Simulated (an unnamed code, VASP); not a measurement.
**One calculation of CaScB2, two programs**

Contents of INCAR:

```
PREC = Accurate
ENCUT = 600
EDIFF = 1E-7
ISMEAR = 0
SIGMA = 0.1
LREAL = False
LASPH = True
NELM = 60
ALGO = Normal
ISIF = 3
LWAVE = False
LCHARG = False
GGA = PE
IBRION = 2
NSW = 90
EDIFFG = -0.04
```

The input KPOINTS:

```
Automatic mesh
0
Gamma
  4 4 6
```

The input POSCAR:

```
CaScB2
1.0
    4.5005291500      0.0000000000      0.0000000000
    0.0000000000      4.5005291500      0.0000000000
    0.0000000000      0.0000000000      3.1823546800
Ca Sc B
1 1 2
Direct
    0.5000000000      0.5000000000      0.5000000000
    0.0000000000      0.0000000000      0.5000000000
    0.0000000000      0.5000000000      0.0000000000
    0.5000000000      0.0000000000      0.0000000000
```

Input for the unnamed code:

```yaml
crystal:
  lattice:
    - [4.50052915, 0.0, 0.0]
    - [0.0, 4.50052915, 0.0]
    - [0.0, 0.0, 3.18235468]
  atoms:
    - { symbol: Ca, position: [0.5, 0.5, 0.5] }
    - { symbol: Sc, position: [0.0, 0.0, 0.5] }
    - { symbol: B, position: [0.0, 0.5, 0.0] }
    - { symbol: B, position: [0.5, 0.0, 0.0] }
basis:
  ecutwfc: 420
kpoints:
  mp_grid: { grid: [4, 4, 6] }
hamiltonian:
  xc: pbe
scf:
  occupations: { method: gaussian, width: 0.1 }
  lower_state_search: "off"
output:
  forces: true
  stress: true
  eigenvalues: true
relax:
  adjacent_minimum: "off"
  f_tol: 0.04
  max_steps: 70
  cell: { stress_tol: 0.4 }
```

Alike in both runs: task relaxation of cell and atoms; functional PBE; k mesh 4 × 4 × 6; occupations gaussian, width 0.1 eV; no spin polarisation.

|  | VASP | unnamed code |
| --- | --- | --- |
| version | VASP 6.6.1 | unnamed code |
| potentials or method | VASP PAW PBE potentials, release 64 (Ca_sv, Sc_sv, B) | scalar-relativistic, plane waves, PAW |
| plane-wave cutoff (eV) | 600 | 420 |
| valence electrons in the cell | 27 | 27 |

The unnamed code gave:

* gap on the k mesh at the Fermi level, each at its own relaxed structure (eV): none
* relaxed volume (Å³/atom): 14.93
* relaxed length of the cell vector where the two differ most in proportion (Å): 3.138

Q: What did VASP give for the same quantities?

A: gap on the k mesh at the Fermi level, each at its own relaxed structure (eV): none; relaxed volume (Å³/atom): 14.98; relaxed length of the cell vector where the two differ most in proportion (Å): 3.110.

A gap of «none» marks a metal or a gap that the smearing closes.

Cost of the runs:

- unnamed code: 10 s of wall time on 1 thread of an Intel Xeon Platinum 8259CL (Skylake/Cascade Lake), started by `dft run input.yaml --threads 1 --pin off --max-ram 2048MiB --backend cpu --events-out ev --progress --plain --runs-dir out`.

Each run was timed once on a host shared with other jobs, which can slow it. The unnamed code's time covers its whole relaxation, of 5 steps. The unnamed code was a development build.
